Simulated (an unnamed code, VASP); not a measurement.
# Cd3Hg2Te5 in VASP and in the unnamed code

File INCAR:

```
SYSTEM = Cd3Hg2Te5
  PREC = Accurate
  ENCUT = 550
  EDIFF = 1E-6
  ISMEAR = 0
  SIGMA = 0.1
  LREAL = .False.
  LASPH = .True.
  NELM = 120
  ALGO = Normal
  ISIF = 2
  LWAVE = .False.
  LCHARG = .False.
  GGA = PE
  NBANDS = 56
  GGA_COMPAT = .False.
  KPAR = 8
```

File KPOINTS:

```
Automatic mesh
0
Gamma
  6 6 6
  0 0 0
```

File POSCAR:

```
Cd3Hg2Te5
1.0
   -2.3465823000      2.3465823000     16.5662590000
    2.3465823000     -2.3465823000     16.5662590000
    2.3465823000      2.3465823000    -16.5662590000
Cd Hg Te
3 2 5
Direct
    0.5996120000      0.5996120000      0.0000000000
    0.4003880000      0.4003880000      0.0000000000
    0.0000000000      0.0000000000      0.0000000000
    0.1997570000      0.1997570000      0.0000000000
    0.8002430000      0.8002430000      0.0000000000
    0.1493410000      0.6493410000      0.5000000000
    0.7500000000      0.2500000000      0.5000000000
    0.3506590000      0.8506590000      0.5000000000
    0.9502050000      0.4502050000      0.5000000000
    0.5497950000      0.0497950000      0.5000000000
```

Input for the unnamed code:

```yaml
crystal:
  lattice:
    - [-2.3465823, 2.3465823, 16.566259]
    - [2.3465823, -2.3465823, 16.566259]
    - [2.3465823, 2.3465823, -16.566259]
  atoms:
    - { symbol: Cd, position: [0.599612, 0.599612, 0.0] }
    - { symbol: Cd, position: [0.400388, 0.400388, 0.0] }
    - { symbol: Cd, position: [0.0, 0.0, 0.0] }
    - { symbol: Hg, position: [0.199757, 0.199757, 0.0] }
    - { symbol: Hg, position: [0.800243, 0.800243, 0.0] }
    - { symbol: Te, position: [0.149341, 0.649341, 0.5] }
    - { symbol: Te, position: [0.75, 0.25, 0.5] }
    - { symbol: Te, position: [0.350659, 0.850659, 0.5] }
    - { symbol: Te, position: [0.950205, 0.450205, 0.5] }
    - { symbol: Te, position: [0.549795, 0.049795, 0.5] }
basis:
  ecutwfc: 420
kpoints:
  mp_grid: { grid: [6, 6, 6] }
hamiltonian:
  xc: pbe
scf:
  occupations: { method: gaussian, width: 0.1 }
  lower_state_search: "off"
output:
  forces: true
  stress: true
  eigenvalues: true
```

Alike in both runs: task single point; functional PBE; k mesh 6 × 6 × 6; occupations gaussian, width 0.1 eV; no spin polarisation.

|  | VASP | unnamed code |
| --- | --- | --- |
| version | VASP 6.6.1 | unnamed code |
| potentials or method | VASP PAW PBE potentials, release 64 (Cd, Hg, Te) | scalar-relativistic, plane waves, PAW |
| plane-wave cutoff (eV) | 550 | 420 |
| valence electrons in the cell | 90 | 180 |

```tsv
	VASP	unnamed code	unnamed code less VASP
gap on the k mesh at the Fermi level (eV)	none	none	-
pressure (GPa)	0.1	0.0	-0.07
```

A gap of «none» marks a metal or a gap that the smearing closes. VASP's potentials hold 90 valence electrons a cell and the unnamed code's 180, so a difference there can come from the potentials and not from the codes.

Spin-orbit coupling is off throughout.

Time and hardware:

|  | VASP | unnamed code |
| --- | --- | --- |
| wall time | not given | 21 s |
| run on | 8 cores (one MPI rank each) | 4 threads |
| processor | Intel Xeon Platinum 8259CL (Skylake/Cascade Lake) | Intel Xeon Platinum 8375C (Ice Lake) |
| launch command | `mpirun -np 8 vasp_std > vasp.out` | `dft run input.yaml --threads 4 --pin off --max-ram 8192MiB --backend cpu --events-out ev --progress --plain --runs-dir out` |

Each run was timed once on a shared host, so it is rough. A time includes anything else that the run computed. The unnamed code was a development build. These times show the scale of the cost.
